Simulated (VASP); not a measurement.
The system is Cu3N.

```
Cu N
1.0
     3.75555    0.00000    0.00000
     0.00000    3.75555    0.00000
     0.00000    0.00000    3.75555
Cu N
3 1
Direct
  0.00000 0.00000 0.50000
  0.00000 0.50000 0.00000
  0.50000 0.00000 0.00000
  0.00000 0.00000 0.00000
```

This cell differs from its parent crystal: volume scaled by 0.96.

Base run:

* Program: VASP 6.6.1
* Functional: PBE
* Potentials or basis: VASP PAW PBE potentials, release 64 (Cu, N)
* Cutoff: 600 eV
* k mesh: 7 × 7 × 7
* Occupations: fermi-dirac, width 0.05 eV
* Spin: no spin polarisation

Its results: band gap on the k mesh 0.92 eV, indirect (least direct gap 1.31 eV); pressure 8.2 GPa.

**Question.** The run is repeated on the same cell with these changes: functional from PBE to PBEsol. What comes out?

**Answer.** Band gap on the k mesh 0.89 eV, indirect (least direct gap 1.27 eV); pressure 1.7 GPa.

PBEsol binds more tightly than PBE, so the same cell stands under less pressure.

Caveats: the PAW data sets were made with another functional, which shifts forces and pressure a little (some runs).

A k mesh can miss the band edges.

Wall-clock times with 4 atoms in the input: PBE single point, 49 s; PBEsol single point, 70 s. They ran on one MPI rank of AMD EPYC 7R13. Launch command: `mpirun -np 1 vasp_std > vasp.out`. The times give a sense of scale, and aren't a controlled comparison. The hosts were shared with other jobs, which can slow a run.
